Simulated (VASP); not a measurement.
Ni:

```xyz
1
Lattice="0.0000 1.7690 1.7690 1.7690 0.0000 1.7690 1.7690 1.7690 0.0000" Properties=species:S:1:pos:R:3 pbc="T T T"
Ni    0.0000    0.0000    0.0000
```

Base run:

| Property | Result |
| --- | --- |
| Program | VASP 6.6.1 |
| Functional | PBEsol |
| Potentials or basis | VASP PAW PBE potentials, release 64 (Ni) |
| Cutoff | 600 eV |
| k mesh | 13 × 13 × 13 |
| Occupations | gaussian, width 0.1 eV |
| Spin | collinear spin, ferromagnetic start |
| Starting moments | [1.67] μB |
| Fixed moment | 1.67 μB |

Its results: pressure 2.6 GPa; site moments Ni +1.59 μB.

The run is repeated on the same cell with these changes: fixed moment from 1.67 μB to 0.24 μB; moments at the start from [1.67] to [0.24]. What comes out?

Pressure -13.5 GPa; site moments Ni +0.25 μB.

Caveats: the PAW data sets were made with another functional, which shifts forces and pressure a little; the total moment is fixed, so each spin has its own Fermi level and the state may be an excited one; the cell stands under tension (at least some runs).

Of two timed runs behind this (PBEsol single point), the shorter took 24 s of wall time and the longer 41 s, on one MPI rank of Intel Xeon 8481C. Launch command: `mpirun -np 1 vasp_std > vasp.out`. The hosts were shared with other jobs.
